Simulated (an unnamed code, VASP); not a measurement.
# ZnSn2N2 in VASP and in the unnamed code

```
CELL_PARAMETERS angstrom
4.70681 0.00000 0.00000
-2.35341 4.07622 0.00000
0.00000 0.00000 4.52164
ATOMIC_POSITIONS crystal
Zn 0.00000 0.00000 0.00000
Sn 0.33333 0.66667 0.50000
Sn 0.66667 0.33333 0.50000
N 0.33333 0.66667 0.00000
N 0.66667 0.33333 0.00000
```

Alike in both runs: functional PBE; k mesh 6 × 6 × 4; occupations gaussian, width 0.1 eV; no spin polarisation.

The unnamed code relaxed the structure, and its values are those at the end. VASP's run is a single point on that final structure, the one shown.

|  | VASP | unnamed code |
| --- | --- | --- |
| version | VASP 6.6.1 | unnamed code |
| potentials or method | VASP PAW PBE potentials, release 64 (Zn, Sn_d, N) | scalar-relativistic, plane waves, PAW |
| plane-wave cutoff (eV) | 520 | 420 |
| valence electrons in the cell | 50 | 50 |

|  | VASP | unnamed code | unnamed code less VASP |
| --- | --- | --- | --- |
| gap on the k mesh at the Fermi level (eV) | none | none | - |
| pressure (GPa) | 0.1 | 0.1 | 0.00 |

A gap of «none» marks a metal or a gap that the smearing closes. With one functional, cell and mesh, what is left measures potentials, basis and numerics.

Run times:

- unnamed code: 69 s of wall time on 1 thread of an Arm Neoverse V1, started by `dft run input.yaml --threads 1 --pin off --max-ram 2560MiB --backend cpu --events-out ev --progress --plain --runs-dir out`.

Each run was timed once on a shared host, so it is rough. The unnamed code's time covers its whole relaxation, of 12 steps. The unnamed code was a development build. These times show the scale of the cost.
